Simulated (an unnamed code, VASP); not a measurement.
# Ta3Si2: VASP beside the unnamed code

```
CELL_PARAMETERS angstrom
1.72458 0.99569 8.49114
-1.72458 0.99569 8.49114
0.00000 -1.99138 8.49114
ATOMIC_POSITIONS crystal
Ta 0.00000 0.00000 0.00000
Ta 0.20744 0.20744 0.20744
Ta 0.79256 0.79256 0.79256
Si 0.39656 0.39656 0.39656
Si 0.60344 0.60344 0.60344
```

Alike in both runs: functional PBE; k mesh 6 × 6 × 6; occupations gaussian, width 0.1 eV; no spin polarisation.

The unnamed code relaxed the structure, and its values are those at the end. VASP's run is a single point on that final structure, the one shown.

|  | VASP | unnamed code |
| --- | --- | --- |
| version | VASP 6.6.1 | unnamed code |
| potentials or method | VASP PAW PBE potentials, release 64 (Ta_pv, Si) | scalar-relativistic, plane waves, PAW |
| plane-wave cutoff (eV) | 520 | 420 |
| valence electrons in the cell | 41 | 47 |

|  | VASP | unnamed code | unnamed code less VASP |
| --- | --- | --- | --- |
| gap on the k mesh at the Fermi level (eV) | none | none | - |
| pressure (GPa) | 0.2 | 0.1 | -0.10 |
| rms of the force components (eV/Å) | 0.016 | 0.009 | -0.0073 |

A gap of «none» marks a metal or a gap that the smearing closes. VASP's potentials hold 41 valence electrons a cell and the unnamed code's 47, so a difference there can come from the potentials and not from the codes.

Spin-orbit coupling is off throughout.
